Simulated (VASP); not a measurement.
# Dy3C (P6/mmm) in VASP: further runs, part 2 of 2

VASP 6.6.1. Earlier steps stand in the parts before.

### Step 4. Relaxation of cell and atoms, PBE

The input, INCAR:

```
PREC     = Accurate       # precision mode
ENCUT    = 600            # plane-wave cutoff, eV
EDIFF    = 1E-7           # SCF threshold, eV
ISMEAR   = 0              # smearing method
SIGMA    = 0.2            # smearing width, eV
LREAL    = F              # projectors in reciprocal space
LASPH    = T              # aspherical terms in the spheres
NELM     = 200            # most SCF steps
ALGO     = Normal         # electronic algorithm
ISIF     = 3              # what is computed and relaxed
LWAVE    = F              # write WAVECAR
LCHARG   = F              # write CHGCAR
GGA      = PE             # functional
IBRION   = 2              # ionic algorithm
NSW      = 36             # ionic steps
EDIFFG   = -0.08          # ionic threshold
GGA_COMPAT= F            
NELMIN   = 4            
LMAXMIX  = 6              # l up to which the mixer works
```

The input, KPOINTS:

```
Automatic mesh
0
Gamma
  5 5 4
```

The input, POSCAR:

```
Dy3C
1.0
    5.1004536200      0.0000000000      0.0000000000
   -2.5502268100      4.4171224000      0.0000000000
    0.0000000000      0.0000000000      4.6324698800
Dy C
3 1
Direct
    0.5000000000      0.0000000000      0.5000000000
    0.0000000000      0.5000000000      0.5000000000
    0.5000000000      0.5000000000      0.5000000000
    0.0000000000      0.0000000000      0.0000000000
```

Potentials or basis: VASP PAW PBE potentials, release 64 (Dy_3, C), 4f in core.

Run with:

```console
> cat potpaw_PBE.64/Dy_3/POTCAR potpaw_PBE.64/C/POTCAR > POTCAR
> mpirun -np 1 vasp_std > vasp.out
```

OUTCAR:

```text
PREC = Accurate
   ENCUT = 600
   EDIFF = 1E-7
   ISMEAR = 0
   LREAL = F
   LASPH = T
   NELM = 200
   ISIF = 3
   GGA = PE
   IBRION = 2
   NSW = 36
   EDIFFG = -0.08
   NELMIN = 4

 ion  position               nearest neighbor table
   1  0.500  0.000  0.500-   2 2.55   3 2.55   3 2.55   2 2.55
   2  0.000  0.500  0.500-   1 2.55   1 2.55   3 2.55   3 2.55
   3  0.500  0.500  0.500-   1 2.55   1 2.55   2 2.55   2 2.55
   4  0.000  0.000  0.000-

  LATTYP: Found a hexagonal cell.
 ALAT       =     5.1004536200
 C/A-ratio  =     0.9082466434

  Lattice vectors:

 A1 = (   5.1004536200,   0.0000000000,   0.0000000000)
 A2 = (  -2.5502268100,   4.4171224000,   0.0000000000)
 A3 = (   0.0000000000,   0.0000000000,   4.6324698800)

Analysis of symmetry for initial positions (statically):
[... 603 lines left out ...]
      6     -20.7293      2.00000
[... 11 lines left out ...]
     18       3.9185      0.00000
     19       4.0396      0.00000

[... ionic steps 4 to 7 ...]

--------------------------------------- Ionic step        8  -------------------------------------------

 number of electron      30.9999998 magnetization

------------------------ aborting loop because EDIFF is reached ----------------------------------------
[... 71 lines left out ...]
--------------------------------------- Ionic step       10  -------------------------------------------

 number of electron      30.9999996 magnetization

 Free energy of the ion-electron system (eV)
  ---------------------------------------------------
  ext. energy  EPLUGINS =         0.00000000
  ---------------------------------------------------
  free energy    TOTEN  =       -16.96140109 eV

  energy without entropy =      -16.87718338  energy(sigma->0) =      -16.91929224

 E-fermi :   3.5498     XC(G=0): -10.4231

 val. band max:        3.5073987173   @ k =   0.4000   0.0000   0.2500
 cond. band min:       3.5762727113   @ k =   0.0000   0.0000   0.5000
 fundamental gap:      0.0688739940
 Fermi energy:         3.5497814553

 k-point     1 :       0.0000    0.0000    0.0000
  band No.  band energies     occupation
      1     -21.2173      2.00000
      2     -20.3383      2.00000
      3     -20.3383      2.00000
      4     -19.3275      2.00000
      5     -19.1038      2.00000
      6     -19.0319      2.00000
[... 350 lines left out ...]
  FREE ENERGIE OF THE ION-ELECTRON SYSTEM (eV)
  ---------------------------------------------------
  free  energy   TOTEN  =       -16.9614010882 eV

  energy  without entropy=      -16.8771833835  energy(sigma->0) =      -16.91929224

 reached required accuracy - stopping structural energy minimisation
```

OSZICAR:

```text
N       E                     dE             d eps       ncg     rms          rms(c)
DAV:   1     0.178032173801E+03    0.17803E+03   -0.15441E+04   570   0.162E+03
DAV:   2     0.859375745124E+01   -0.16944E+03   -0.16465E+03   570   0.477E+02
DAV:   3    -0.110336192711E+02   -0.19627E+02   -0.17761E+02   860   0.769E+01
[... 128 lines left out ...]
DAV:   4    -0.169614468525E+02    0.11119E-03   -0.12511E-03   752   0.203E-01    0.139E-01
DAV:   5    -0.169614129158E+02    0.33937E-04   -0.35232E-04   851   0.940E-02    0.477E-02
DAV:   6    -0.169614016454E+02    0.11270E-04   -0.96215E-05   821   0.539E-02    0.122E-02
DAV:   7    -0.169614011112E+02    0.53424E-06   -0.75943E-06   697   0.158E-02    0.565E-03
DAV:   8    -0.169614010882E+02    0.23001E-07   -0.75140E-07   582   0.545E-03
  10 F= -.16961401E+02 E0= -.16919292E+02  d E =-.222018E-02
```

CONTCAR:

```text
Dy3C
   1.00000000000000
     5.8398228083474200    0.0000000000000000    0.0000000000000000
    -2.9199114041737100    5.0574348980885899   -0.0000000000000000
     0.0000000000000000   -0.0000000000000000    3.1362668958181619
  Dy              C
     3     1
Direct
     0.5000000000000000    1.0000000000000000    0.5000000000000000
     0.0000000000000000    0.5000000000000000    0.5000000000000000
     0.5000000000000000    0.5000000000000000    0.5000000000000000
     0.0000000000000000    1.0000000000000000    0.0000000000000000

  0.00000000E+00  0.00000000E+00  0.00000000E+00
  0.00000000E+00  0.00000000E+00  0.00000000E+00
  0.00000000E+00  0.00000000E+00  0.00000000E+00
  0.00000000E+00  0.00000000E+00  0.00000000E+00
```

Wall time 6.6 min (1 thread of Intel Xeon Platinum 8488C (Sapphire Rapids), shared host); peak memory 0.29 GiB.

What came out:

| Item | Value |
| --- | --- |
| Free energy | -16.9614 eV |
| Relaxed volume | 23.16 Å³/atom |
| Relaxed cell | a = 5.840 Å, b = 5.840 Å, c = 3.136 Å, α = 90.00°, β = 90.00°, γ = 120.00° |
| Space group after relaxing (to 0.1 Å) | P6/mmm (No. 191) |
| Energy gained by relaxing | 1517.2 meV/atom |
| Ionic steps | 10 |
| Pressure after relaxing | 0.0 GPa |
| Band gap on the k mesh | zero (an odd number of electrons rules out a gap without spin polarisation) |

The path:
```tsv
step	energy change (eV)	largest force (eV/Å)	pressure (GPa)	volume (Å³)
1	0.0000	0.0000	10.33	104.37
2	-4.8873	0.0000	-6.60	125.31
3	-4.9623	0.0000	-7.09	126.66
4	-5.8589	0.0000	-4.23	105.72
5	-5.9251	0.0000	-2.49	100.20
6	-5.9254	0.0000	-2.23	99.49
7	-6.0473	0.0000	-0.66	94.33
8	-6.0665	0.0000	0.44	91.65
9	-6.0665	0.0000	0.38	91.81
10	-6.0687	0.0000	0.00	92.63
```

Final structure:
```cif
data_structure
_symmetry_space_group_name_H-M 'P 1'
_symmetry_Int_Tables_number 1
_cell_length_a 5.8398
_cell_length_b 5.8398
_cell_length_c 3.1363
_cell_angle_alpha 90.000
_cell_angle_beta 90.000
_cell_angle_gamma 120.000
_cell_volume 92.63
loop_
_atom_site_label
_atom_site_type_symbol
_atom_site_fract_x
_atom_site_fract_y
_atom_site_fract_z
_atom_site_occupancy
Dy1 Dy 0.50000 0.00000 0.50000 1
Dy2 Dy 0.00000 0.50000 0.50000 1
Dy3 Dy 0.50000 0.50000 0.50000 1
C1 C 0.00000 0.00000 0.00000 1
```

Caveat: a cell axis changed by over 15 % at a fixed basis, so the end point is rough; spin-orbit coupling is left out, which moves the levels of the heavy elements; the 4f electrons are frozen in the core, so they carry no moment and show no levels.

### Step 5. The runs side by side

| task | cell | k mesh | gap on the mesh (eV) | pressure (GPa) |
| --- | --- | --- | --- | --- |
| single point | a = 5.835, b = 5.835, c = 6.710 Å, angles 90.0, 90.0, 120.0°, 8 atoms, atomic positions A | 4 × 4 × 2 | none | 0.4 |
| single point | a = 5.901, b = 5.901, c = 10.511 Å, angles 90.0, 90.0, 120.0°, 8 atoms, atomic positions B | 4 × 4 × 2 | 0.08 | 0.7 |
| relaxation of cell and atoms | relaxed from a = 5.100, b = 5.100, c = 4.632 Å, angles 90.0, 90.0, 120.0°, 4 atoms, atomic positions C | 5 × 5 × 4 | none | 0.0 |

Alike in all rows: level PBE; potentials or basis VASP PAW PBE potentials, release 64 (Dy_3, C), 4f in core; no spin polarisation; cutoff (eV) 600; smearing gaussian 0.2 eV.

Caveats: some runs use coarse meshes; spin-orbit coupling is left out, which moves the levels of the heavy elements; the 4f electrons are frozen in the core, so they carry no moment and show no levels; a cell axis changed by over 15 % at a fixed basis, so the end point is rough (at least some runs).

Absolute energies hang on the potentials; compare differences alone.

The gap in the log of VASP goes by the Fermi energy; the results here count the filled bands.